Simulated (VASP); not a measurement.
Input of a VASP 6.6.1 run:

POSCAR

```
K
1.0
    7.3317530165      0.0000000000      0.0000000000
   -3.6658765083      6.3494843666      0.0000000000
    0.0000000000      0.0000000000      4.3577263377
K
3
Direct
    1.0000000000      1.0000000000      1.0000000000
    0.3333333333      0.6666666667      0.5000000000
    0.6666666667      0.3333333333      0.5000000000
```

The input INCAR.step1:

```
SYSTEM = K
  ALGO = Normal
  EDIFF = 1E-5
  ENCUT = 550
  GGA = PE
  GGA_COMPAT = .FALSE.
  ISMEAR = -1
  LASPH = .TRUE.
  LCHARG = .FALSE.
  LREAL = .FALSE.
  LWAVE = .TRUE.
  NBANDS = 20
  NELM = 120
  PREC = Accurate
  SIGMA = 0.1
```

INCAR.step2

```
SYSTEM = K
  ALGO = Normal
  EDIFF = 1E-6
  ENCUT = 550
  GGA_COMPAT = .FALSE.
  ISIF = 2
  ISMEAR = -1
  ISTART = 1
  LASPH = .TRUE.
  LCHARG = .FALSE.
  LMIXTAU = .TRUE.
  LREAL = .FALSE.
  LWAVE = .FALSE.
  METAGGA = R2SCAN
  NBANDS = 20
  NELM = 120
  PREC = Accurate
  SIGMA = 0.1
```

Contents of KPOINTS:

```
k-points
0
G
  6 6 8
  0 0 0
```

Potentials or basis: VASP PAW PBE potentials, release 64 (K_sv).

Command:

```console
$ cat potpaw_PBE.64/K_sv/POTCAR > POTCAR
$ cp INCAR.step1 INCAR
$ mpirun -np 1 vasp_std > vasp.out
$ cp INCAR.step2 INCAR
$ mpirun -np 1 vasp_std > vasp.out
```

Q: Estimate the band gap on the k mesh.

A: Zero (an odd number of electrons rules out a gap without spin polarisation).

Q: What does it give for the pressure?

A: 0.5 GPa.

Caveat: the PAW data sets were made with another functional, which shifts forces and pressure a little.

Time and hardware: a run of the r2SCAN single point behind this (3 atoms in its input) took 6 min of wall time on one MPI rank of AMD EPYC 9R45 (Zen 5). The host was shared with other jobs, which can slow a run.
